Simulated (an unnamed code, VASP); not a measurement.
# TaN in VASP and in the unnamed code

The input INCAR:

```
  PREC = Accurate
  ENCUT = 520
  EDIFF = 1E-6
  ISMEAR = -1
  SIGMA = 0.03
  LREAL = F
  LASPH = T
  NELM = 60
  ALGO = Normal
  ISIF = 2
  LWAVE = F
  LCHARG = F
  GGA = PE
  NBANDS = 33
```

File KPOINTS:

```
regular mesh
0
Gamma
  5 5 8
```

The input POSCAR:

```
TaN
1.0
    5.2193379999      0.0000000000      0.0000000000
   -2.6096690000      4.5200792989      0.0000000000
    0.0000000000      0.0000000000      2.9272588394
Ta N
3 3
Direct
    0.0000000000      0.0000000000      0.0000000000
    0.3333333333      0.6666666667      0.5000000000
    0.6666666667      0.3333333333      0.5000000000
    0.5000000000      0.0000000000      0.0000000000
    0.5000000000      0.5000000000      0.0000000000
    0.0000000000      0.5000000000      0.0000000000
```

Input for the unnamed code:

```yaml
crystal:
  lattice:
    - [5.2193379999, 0.0, 0.0]
    - [-2.609669, 4.5200792989, 0.0]
    - [0.0, 0.0, 2.9272588394]
  atoms:
    - { symbol: Ta, position: [0.0, 0.0, 0.0] }
    - { symbol: Ta, position: [0.3333333333, 0.6666666667, 0.5] }
    - { symbol: Ta, position: [0.6666666667, 0.3333333333, 0.5] }
    - { symbol: "N", position: [0.5, 0.0, 0.0] }
    - { symbol: "N", position: [0.5, 0.5, 0.0] }
    - { symbol: "N", position: [0.0, 0.5, 0.0] }
kpoints:
  mp_grid: { grid: [5, 5, 8] }
  band_path:
    path:
      - [0.0, 0.0, 0.0]
      - [0.5, 0.0, 0.0]
      - [0.3333333333, 0.3333333333, 0.0]
      - [0.0, 0.0, 0.0]
      - [0.0, 0.0, 0.5]
      - [0.5, 0.0, 0.5]
      - [0.3333333333, 0.3333333333, 0.5]
      - [0.0, 0.0, 0.5]
      - [0.5, 0.0, 0.5]
    npoints: 5
scf:
  occupations: { method: fermi_dirac, width: 0.03 }
hamiltonian:
  xc: pbe
  pseudopotentials: { kind: all_electron, lapw: { basis_error: 0.0005 } }
output:
  forces: true
  stress: true
  eigenvalues: true
```

Change from the starting cell: volume scaled by 1.02.

Alike in both runs: task single point; functional PBE; k mesh 5 × 5 × 8; occupations fermi-dirac, width 0.03 eV; no spin polarisation.

|  | VASP | unnamed code |
| --- | --- | --- |
| version | VASP 6.6.1 | unnamed code |
| potentials or method | VASP PAW PBE potentials, release 64 (Ta_pv, N), cutoff 520 eV | all-electron LAPW, scalar-relativistic |

|  | VASP | unnamed code | unnamed code less VASP |
| --- | --- | --- | --- |
| pressure (GPa) | 4.6 | 3.9 | -0.65 |
| traceless stress, the component that is largest in VASP (GPa) | -0.70 | -0.89 | -0.194 |

The unnamed code ran all-electron here, and VASP with PAW potentials.

Neither program's run includes spin-orbit coupling.

Time and hardware:

|  | VASP | unnamed code |
| --- | --- | --- |
| wall time | not given | 96 s |
| run on | 1 core | 2 threads |
| processor | Intel Xeon Platinum 8259CL (Skylake/Cascade Lake) | Arm Neoverse V2 |
| launch command | `mpirun -np 1 vasp_std > vasp.out` | `dft run input.yaml --threads 2 --pin off --max-ram 6144MiB --backend cpu --events-out ev --progress --plain --runs-dir out` |

Each time is that of a single run on a shared host, so it is rough. A run may also have computed things that aren't shown. The unnamed code was a development build.
